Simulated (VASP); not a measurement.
# LiY16 (a cell with a defect) in VASP: single point with PBE

Aim: the single point of LiY16 (a cell with a defect) with PBE.

All numbers are computed with VASP 6.6.1; they aren't measurements. Logs are shortened: lines on timing, memory, paths and dates and some standing lists are left out, and cuts for length are marked.

## (1) The cell of the first run

The cell holds a defect, 17 atoms: a = 7.300 Å, b = 6.322 Å, c = 11.468 Å, α = 90.00°, β = 90.00°, γ = 90.00°.

## (2) Single point, PBE

Contents of INCAR:

```
PREC = Accurate
ENCUT = 520
EDIFF = 1E-7
ISMEAR = 0
SIGMA = 0.15
LREAL = Auto
LASPH = T
NELM = 100
ALGO = Normal
ISIF = 2
LWAVE = F
LCHARG = T
GGA = PE
LELF = T
LVHAR = T
NBANDS = 104
```

Contents of KPOINTS:

```
regular mesh
0
Gamma
  3 3 2
```

Contents of POSCAR:

```
LiY16
1.0
   -3.6500000000     -6.3219850000      0.0000000000
    5.4750000000     -3.1609930000      0.0000000000
    0.0000000000      0.0000000000     11.4683000000
Y Li
16 1
Direct
    0.7832291251      0.4720988688     -0.0059524951
    0.5003412452      0.3281232046      0.2644296016
    0.7513217348      0.5019211565      0.5080937018
    0.5002495291      0.3405040696      0.7514369174
    0.4999563261      0.0640088749      0.0050071065
    0.2477130328      0.8387060402      0.2618358432
    0.5006779500     -0.0014386269      0.5133772224
    0.2497094383      0.8369865662      0.7637075242
    0.2145441476      0.4707812125     -0.0080576023
    0.0010253931      0.3369433214      0.2560625376
    0.2497334717      0.5016214012      0.5087239608
   -0.0006941819      0.3221457965      0.7479546227
    0.0003694536     -0.0163153414      0.0154118745
    0.7516849272      0.8388560702      0.2610049441
    0.0003485231      0.0010533533      0.5076496952
    0.7513517703      0.8358447419      0.7639103442
    0.4969157547      0.6675949780      0.0714627277
```

Potentials or basis: VASP PAW PBE potentials, release 64 (Y_sv, Li_sv).

Started as:

```console
cat potpaw_PBE.64/Y_sv/POTCAR potpaw_PBE.64/Li_sv/POTCAR > POTCAR
mpirun -np 1 vasp_std > vasp.out
```

OUTCAR:

```text
PREC = Accurate
   ENCUT = 520
   EDIFF = 1E-7
   ISMEAR = 0
   LREAL = Auto
   LASPH = T
   NELM = 100
   ISIF = 2
   GGA = PE

 ion  position               nearest neighbor table
   1  0.783  0.472  0.994-  17 2.59   9 3.15   5 3.31  12 3.37  13 3.48  10 3.51  16 3.51   4 3.56
                            13 3.61   2 3.84  14 3.85   9 4.15   5 4.28
   2  0.500  0.328  0.264-  17 3.08   5 3.41   3 3.52  11 3.52   7 3.53  14 3.60   6 3.60  10 3.65
                            10 3.66  14 3.71   6 3.72   1 3.84   9 3.86
   3  0.751  0.502  0.508-  12 3.48   4 3.49   2 3.52  14 3.55  10 3.57  16 3.61   7 3.63  11 3.64
                            15 3.64  15 3.65  11 3.66   7 3.67
   4  0.500  0.341  0.751-   5 3.39   7 3.48  11 3.48   3 3.49   9 3.55   1 3.56  16 3.63   8 3.64
                            12 3.65  12 3.66   8 3.67  16 3.68
   5  0.500  0.064  0.005-  17 2.62   1 3.31   9 3.31   4 3.39   2 3.41   8 3.61  16 3.62  13 3.68
                            13 3.69  14 3.74   6 3.75   1 4.28   9 4.29
   6  0.248  0.839  0.262-  17 3.04  13 3.48  15 3.50  11 3.54   7 3.57   2 3.60  14 3.62  10 3.63
                            10 3.65  14 3.68   2 3.72   5 3.75   9 3.88
   7  0.501  0.999  0.513-   4 3.48   2 3.53   8 3.56  16 3.56   6 3.57  14 3.57   3 3.63  11 3.64
                            15 3.65  15 3.65  11 3.67   3 3.67
   8  0.250  0.837  0.764-   9 3.50  13 3.54   7 3.56  12 3.58  15 3.61  11 3.61   5 3.61   4 3.64
                            16 3.64  16 3.66   4 3.67  12 3.74
   9  0.215  0.471  0.992-  17 2.57   1 3.15   5 3.31  12 3.34  13 3.46   8 3.50  10 3.51   4 3.55
                            13 3.61   2 3.86   6 3.88   1 4.15   5 4.29
  10  0.001  0.337  0.256-   1 3.51   9 3.51  13 3.55   3 3.57  11 3.57  15 3.58   6 3.63  14 3.64
                             2 3.65   6 3.65   2 3.66  14 3.66
  11  0.250  0.502  0.509-   4 3.48  12 3.49   2 3.52   6 3.54  10 3.57   8 3.61   7 3.64   3 3.64
                            15 3.64  15 3.65   3 3.66   7 3.67
  12  0.999  0.322  0.748-   9 3.34   1 3.37  15 3.42   3 3.48  11 3.49  16 3.57   8 3.58   4 3.65
                             4 3.66  16 3.72   8 3.74  13 3.74
  13  0.000  0.984  0.015-   9 3.46  14 3.47   6 3.48   1 3.48  16 3.54   8 3.54  10 3.55   9 3.61
                             1 3.61   5 3.68   5 3.69  12 3.74
  14  0.752  0.839  0.261-  17 3.06  13 3.47  15 3.51   3 3.55   7 3.57   2 3.60   6 3.62  10 3.64
                            10 3.66   6 3.68   2 3.71   5 3.74   1 3.85
  15  0.000  0.001  0.508-  12 3.42   6 3.50  14 3.51  10 3.58   8 3.61  16 3.61   3 3.64  11 3.64
                             7 3.65  11 3.65   3 3.65   7 3.65
  16  0.751  0.836  0.764-   1 3.51  13 3.54   7 3.56  12 3.57  15 3.61   3 3.61   5 3.62   4 3.63
                             8 3.64   8 3.66   4 3.68  12 3.72
  17  0.497  0.668  0.071-   9 2.57   1 2.59   5 2.62   6 3.04  14 3.06   2 3.08

  LATTYP: Found a simple orthorhombic cell.
 ALAT       =     6.3219855857
 B/A-ratio  =     1.1547004518
 C/A-ratio  =     1.8140345062

  Lattice vectors:

 A1 = (  -5.4750000000,   3.1609930000,   0.0000000000)
 A2 = (  -3.6500000000,  -6.3219850000,   0.0000000000)
[... 159 lines left out ...]
   EFERMI_NEDOS =   21; number of points for ismear=-14 and -15
   IALGO  =     38    algorithm
   IMIX   =      4    mixing-type and parameters
     AMIX     =   0.40;   BMIX     =  1.00
     AMIX_MAG =   1.60;   BMIX_MAG =  1.00
  volume/ion in A,a.u.               =      31.13       210.10
  Fermi-wavevector in a.u.,A,eV,Ry     =   1.140602  2.155425 17.700805  1.300972
  Thomas-Fermi vector in A             =   2.277304
   LORBIT       =      0    0 simple, 1 ext, 2 COOP (PROOUT), +10 PAW based schemes
   GGA     = PE    functional components
   LHFCALC =     F    Hartree Fock is set to
   AEXX    =    0.0000 exact exchange contribution
   IVDW    =     0    specifies the selected vdW correction
   LEPSILON=     F    determine dielectric tensor
   LRPA    =     F    only Hartree local field effects (RPA)
 non-spin polarized calculation
 Gauss-broadening in eV      SIGMA  =   0.15
  energy-cutoff  :      520.00
  volume of cell :      529.27
 maximum number of plane-waves:     14281
 NGX is ok and might be reduce to    54

 number of electron     178.9999995 magnetization

 Free energy of the ion-electron system (eV)
  ---------------------------------------------------
  ext. energy  EPLUGINS =         0.00000000
  ---------------------------------------------------
  free energy    TOTEN  =      -103.56871507 eV

  energy without entropy =     -103.22113702  energy(sigma->0) =     -103.39492605

 E-fermi :   3.0322     XC(G=0):  -9.4604

 val. band max:        3.0292598875   @ k =   0.3333   0.3333   0.5000
 cond. band min:       3.0342639178   @ k =  -0.0000   0.3333   0.0000
 fundamental gap:      0.0050040303
 Fermi energy:         3.0322311427

 k-point     1 :       0.0000    0.0000    0.0000
  band No.  band energies     occupation
      1     -43.1348      2.00000
      2     -39.6653      2.00000
      3     -39.6420      2.00000
      4     -39.6381      2.00000
      5     -39.6039      2.00000
      6     -39.5959      2.00000
[... 1029 lines left out ...]
    100       4.0263      0.00000
    101       4.0739      0.00000
 [bands above 101 left out]

------------------------ aborting loop because EDIFF is reached ----------------------------------------

  FORCE on cell =-STRESS in cart. coord.  units (eV):
  Direction    XX          YY          ZZ          XY          YZ          ZX
  --------------------------------------------------------------------------------------
  -------------------------------------------------------------------------------------
  Total        5.2767413      5.4874547     -0.1868203      0.0231003     -0.1503125      0.1421214
  in kB       15.9735336     16.6113965     -0.5655348      0.0699283     -0.4550197      0.4302240
  external PRESSURE =      10.6731317 kB  Pullay stress =       0.0000000 kB

 VOLUME and BASIS-vectors are now :
 -----------------------------------------------------------------------------
  energy-cutoff  :      520.00
  volume of cell :      529.27
      direct lattice vectors                 reciprocal lattice vectors
    -3.650000000 -6.321985000  0.000000000    -0.068493159 -0.118633621  0.000000000
     5.475000000 -3.160993000  0.000000000     0.136986296 -0.079089080  0.000000000
     0.000000000  0.000000000 11.468300000     0.000000000  0.000000000  0.087196882

 POSITION                                       TOTAL-FORCE (eV/Angst)
 -----------------------------------------------------------------------------------
     -0.27404     -6.44386     11.40004        -0.051516     -0.014631      0.010827
     -0.02977     -4.20034      3.03256         0.047436     -0.024666      0.016182
      0.00569     -6.33641      5.82697         0.008549     -0.002224      0.010712
      0.03835     -4.23890      8.61770         0.008997     -0.003387      0.018502
     -1.47439     -3.36305      0.05742         0.030102     -0.018070      0.035845
      3.68776     -4.21718      3.00281        -0.026046     -0.023611     -0.033575
[... 9 lines left out ...]
      1.83382     -7.39213      8.76075         0.010903      0.002651      0.033661
      1.84134     -5.25176      0.81956        -0.017498     -0.000447     -0.157655
 -----------------------------------------------------------------------------------
    total drift:                               -0.003807      0.001748     -0.000158

  FREE ENERGIE OF THE ION-ELECTRON SYSTEM (eV)
  ---------------------------------------------------
  free  energy   TOTEN  =      -103.5687150681 eV

  energy  without entropy=     -103.2211370248  energy(sigma->0) =     -103.39492605
```

stdout:

```text
POSCAR found type information on POSCAR Y Li
 POSCAR found :  2 types and      17 ions
 scaLAPACK will be used
 LDA part: xc-table for (Slater+PW92), standard interpolation
 POSCAR, INCAR and KPOINTS ok, starting setup
 FFT: planning ... GRIDC
 FFT: planning ... GRID_SOFT
 FFT: planning ... GRID
 WAVECAR not read
 entering main loop
```

Wall time 39 min (1 thread of AMD EPYC (Zen 3), shared host); peak memory 0.71 GiB.

What came out:

* Free energy: -103.5687 eV
* Largest force: 0.159 eV/Å
* Band gap on the k mesh: zero (an odd number of electrons rules out a gap without spin polarisation)

Forces in eV/Å, atoms in the order of the input:
```
Y   -0.052 -0.015  0.011
Y    0.047 -0.025  0.016
Y    0.009 -0.002  0.011
Y    0.009 -0.003  0.019
Y    0.030 -0.018  0.036
Y   -0.026 -0.024 -0.034
Y    0.002  0.004  0.009
Y   -0.001 -0.001  0.033
Y   -0.010  0.036  0.024
Y   -0.009  0.010  0.034
Y    0.010 -0.003  0.006
Y    0.000  0.001 -0.003
Y   -0.005  0.009 -0.002
Y    0.004  0.023 -0.027
Y   -0.002  0.005 -0.009
Y    0.011  0.003  0.034
Li  -0.017  0.000 -0.158
```

Caveat: the cutoff is under 1.25 times the usual one of these potentials, so pressure, stress and relaxed cells hold a basis-set (Pulay) error.
